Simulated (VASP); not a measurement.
Set up this calculation in VASP 6.6.1, as the native input.

| Property | Result |
| --- | --- |
| Task | single point |
| Functional | PBE |
| Potentials or basis | VASP PAW PBE potentials, release 64 (Mg) |
| Cutoff | 520 eV |
| k mesh | 8 × 8 × 8 |
| Occupations | gaussian, width 0.1 eV |
| Spin | no spin polarisation |
| Dipole correction | no |
| Further INCAR settings | ALGO = Normal; EDIFF = 1e-06; NBANDS = 10 |

The structure of Mg lies in POSCAR:

```
Mg
1.0
    4.2755173300      0.0000000000      0.0000000000
    0.0000000000      4.2755173300      0.0000000000
    0.0000000000      0.0000000000      4.2755173300
Mg
3
Direct
    0.5000000000      0.5000000000      0.0000000000
    0.5000000000      0.0000000000      0.5000000000
    0.0000000000      0.5000000000      0.5000000000
```

The input as run:

INCAR

```
PREC = Accurate ; ENCUT = 520
EDIFF = 1E-6 ; ISMEAR = 0
SIGMA = 0.1 ; LREAL = False
LASPH = True ; NELM = 120
ALGO = Normal ; ISIF = 2
LWAVE = False ; LCHARG = True
GGA = PE ; LELF = True
LVHAR = True ; NBANDS = 10
GGA_COMPAT = False
```

KPOINTS

```
Automatic mesh
0
Gamma
  8 8 8
```

Potentials or basis: VASP PAW PBE potentials, release 64 (Mg).

Run with:

```console
$ cat potpaw_PBE.64/Mg/POTCAR > POTCAR
$ mpirun -np 1 vasp_std > vasp.out
```

Results of the run:

* Pressure: 2.2 GPa
* Band gap on the k mesh: zero (bands 3 and 4 overlap by 3.54 eV)

Wall time 29 s on 1 thread of AMD EPYC 7R43 64-Core Processor (Zen 3) (shared host), peak memory 0.14 GiB.
